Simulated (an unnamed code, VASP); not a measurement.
**La: VASP beside the unnamed code**

```
CELL_PARAMETERS angstrom
3.43156 0.00000 0.00000
0.00000 3.43156 0.00000
0.00000 0.00000 3.43156
ATOMIC_POSITIONS crystal
La 0.00000 0.00000 0.00000
```

Alike in both runs: task relaxation of cell and atoms; functional LDA; k mesh 9 × 9 × 9; occupations fermi-dirac, width 0.1 eV; no spin polarisation.

|  | VASP | unnamed code |
| --- | --- | --- |
| version | VASP 6.6.1 | unnamed code |
| potentials or method | VASP PAW LDA potentials, release 64 (La), cutoff 600 eV | plane waves (420 eV) with PAW, scalar-relativistic |
| valence electrons in the cell | 11 | 11 |

```tsv
	VASP	unnamed code	unnamed code less VASP
relaxed volume (Å³/atom)	31.65	31.76	+0.110
relaxed length of the cell vector where the two differ most in proportion (Å)	3.163	3.167	+0.0037
```

The unnamed code warns that its potentials were made for another functional, while VASP's fit it. LDA's correlation is that of Perdew and Zunger in VASP and of Perdew and Wang (1992) in the unnamed code.

Spin-orbit coupling is off throughout. Noted on VASP's run: the volume moved by over 15 %.

How long it took:

- unnamed code: 3.1 s of wall time on 2 threads of an Arm Neoverse V1.

Each run was timed once on a host shared with other jobs, which can slow it. The unnamed code's time covers its whole relaxation, of 6 steps. The unnamed code was a development build.
